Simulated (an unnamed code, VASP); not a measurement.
## One calculation of TiNi, two programs

```
Ni Ti
1.0
     2.77180    0.00000    0.00000
     0.00000    2.77180    0.00000
     0.00000    0.00000    3.62854
Ni Ti
1 1
Direct
  0.00000 0.00000 0.00000
  0.50000 0.50000 0.50000
```

Change from the starting cell: volume scaled by 1.04.

Alike in both runs: task single point; functional PBEsol; k mesh 10 × 10 × 8; occupations fermi-dirac, width 0.05 eV; collinear spin.

|  | VASP | unnamed code |
| --- | --- | --- |
| version | VASP 6.6.1 | unnamed code |
| potentials or method | VASP PAW PBE potentials, release 64 (Ni, Ti_sv), cutoff 520 eV | all-electron LAPW, scalar-relativistic |

VASP gave:

- gap on the k mesh at the Fermi level (eV): none
- pressure (GPa): -11.4
- traceless stress, the component that is largest in VASP (GPa): -2.27
- net moment per atom (μB): 0.00

Question: What did the unnamed code give for the same quantities?

Answer: gap on the k mesh at the Fermi level (eV): none; pressure (GPa): -11.5; traceless stress, the component that is largest in VASP (GPa): -2.17; net moment per atom (μB): 0.00.

VASP's potentials were made for PBE, not for PBEsol. A gap of «none» marks a metal or a gap that the smearing closes. The unnamed code ran all-electron here, and VASP with PAW potentials.

Cost of the runs:

- unnamed code: 43 s of wall time on 2 threads of an Arm Neoverse V1, started by `dft run input.yaml --threads 2 --pin off --max-ram 6144MiB --backend cpu --events-out ev --progress --plain --runs-dir out`.

Each time is that of a single run on a host shared with other jobs, which can slow it. A run may also have computed things that aren't shown. The unnamed code was a development build.
